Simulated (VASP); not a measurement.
Input of a VASP 6.6.1 run:

File INCAR:

```
  PREC = Accurate
  ENCUT = 600
  EDIFF = 1E-8
  ISMEAR = -1
  SIGMA = 0.05
  LREAL = False
  LASPH = True
  NELM = 120
  ALGO = Normal
  ISIF = 2
  LWAVE = False
  LCHARG = True
  GGA = PS
  NBANDS = 15
  IBRION = 8
  NSW = 1
  GGA_COMPAT = False
```

The input KPOINTS:

```
Automatic mesh
0
Gamma
  7 7 7
```

POSCAR

```
ZrC
1.0
    0.0000000000      2.3650000000      2.3650000000
    2.3650000000      0.0000000000      2.3650000000
    2.3650000000      2.3650000000      0.0000000000
Zr C
1 1
Direct
    0.5000000000      0.5000000000      0.5000000000
    0.0000000000      0.0000000000      0.0000000000
```

Potentials or basis: VASP PAW PBE potentials, release 64 (Zr_sv, C).

Command:

```console
$ cat potpaw_PBE.64/Zr_sv/POTCAR potpaw_PBE.64/C/POTCAR > POTCAR
$ mpirun -np 1 vasp_std > vasp.out
```

Q: Estimate the highest phonon frequency at Γ.

A: 393 cm⁻¹.

Phonon frequencies in cm⁻¹ (negative: imaginary):
| q point | frequencies |
| --- | --- |
| (0.000, 0.000, 0.000) | 0 0 0 393 393 393 |

Caveat: the cell stands under pressure or tension, which shifts response properties.

Cost: the PBEsol phonon run behind this needed 99 s of wall time on one MPI rank of AMD EPYC 7R13 (Zen 3). The host was shared with other jobs, which can slow a run.
